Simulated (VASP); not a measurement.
Crystal: WC.

```
W C
1.0
     0.00000    3.49259    4.32114
     3.07597    0.00000    4.32114
     3.07597    3.49259    0.00000
W C
4 4
Direct
  0.12500 0.37500 0.12500
  0.62500 0.87500 0.62500
  0.37500 0.12500 0.37500
  0.87500 0.62500 0.87500
  0.24142 0.00858 0.99142
  0.00858 0.24142 0.75858
  0.99142 0.75858 0.24142
  0.75858 0.99142 0.00858
```

| Property | Result |
| --- | --- |
| Program | VASP 6.6.1 |
| Task | relaxation of cell and atoms |
| Functional | PBE |
| Potentials or basis | VASP PAW PBE potentials, release 64 (W_sv, C) |
| Cutoff | 600 eV |
| k mesh | 4 × 4 × 4 |
| Occupations | gaussian, width 0.1 eV |
| Spin | no spin polarisation |

At the start: pressure 251.2 GPa; volume 11.61 Å³/atom.

**Question.** Where does the relaxation end?

**Answer.** Over 58 steps the energy falls by 6937.1 meV/atom and the volume is 16.13 Å³/atom (+39.0 %); space group Fmmm (No. 69, to 0.05 Å).

Step by step:
```
step  energy change (eV)  largest force (eV/Å)  pressure (GPa)  volume (Å³)
   1              0.0000                8.5663          251.15        92.84
   3            -34.1936                0.5507          -31.64       235.54
   5            -47.6073                2.2779           -8.74       146.99
   7            -47.6129                2.1898          -10.28       148.55
   9            -50.3031                7.1976           35.21       113.80
  11            -51.6605                5.5702           19.63       119.27
  13            -52.0404                3.0164           23.57       117.39
  15            -53.3940                0.6211            0.38       129.38
  17            -53.5971                0.4380           -2.66       131.32
  19            -54.0253                3.2807           -7.26       134.29
  21            -54.2820                2.5584           -5.98       132.90
  23            -54.6528                1.4586            2.49       126.39
  25            -55.0185                1.0123           -1.36       128.57
  27            -55.1009                0.4788           -0.28       127.75
  29            -55.1572                0.3515            0.13       126.94
  31            -55.1828                0.3234            0.00       126.86
  33            -55.2080                0.4043           -0.30       127.00
  35            -55.2644                1.3932            3.10       126.40
  37            -55.2869                0.9477            1.88       126.55
  39            -55.3148                1.0244            2.23       126.88
  41            -55.3169                1.0821            2.38       126.96
  43            -55.3947                0.3112            0.33       128.23
  45            -55.4151                0.3660           -1.30       129.37
  47            -55.4642                0.3111           -0.49       129.08
  49            -55.4759                0.2747           -0.04       128.84
  51            -55.4894                0.1013            0.69       128.37
  53            -55.4927                0.1105           -0.07       128.97
  55            -55.4955                0.0656           -0.21       129.13
  57            -55.4963                0.0415            0.24       128.89
  58            -55.4968                0.0147            0.11       129.05
```

Final structure:
```
W C
1.0
     0.00000    5.32997    4.66643
     2.59426    0.00000    4.66643
     2.59426    5.32997    0.00000
W C
4 4
Direct
  0.13457 0.36543 0.13457
  0.63457 0.86543 0.63457
  0.36543 0.13457 0.36543
  0.86543 0.63457 0.86543
  0.15074 0.00640 0.99360
  0.00640 0.15074 0.84926
  0.99360 0.84926 0.15074
  0.84926 0.99360 0.00640
```

Caveat: the k points lie up to 0.38 Å⁻¹ apart in the final cell; the volume moved by over 15 % at a fixed basis, so the end points are rough.

Run time: the PBE cell relaxation behind this (8 atoms in its input) needed 38 min on one MPI rank of Intel Xeon Platinum 8559C (Emerald Rapids). The command was `mpirun -np 1 vasp_std > vasp.out`. The host was shared with other jobs, which can slow a run.
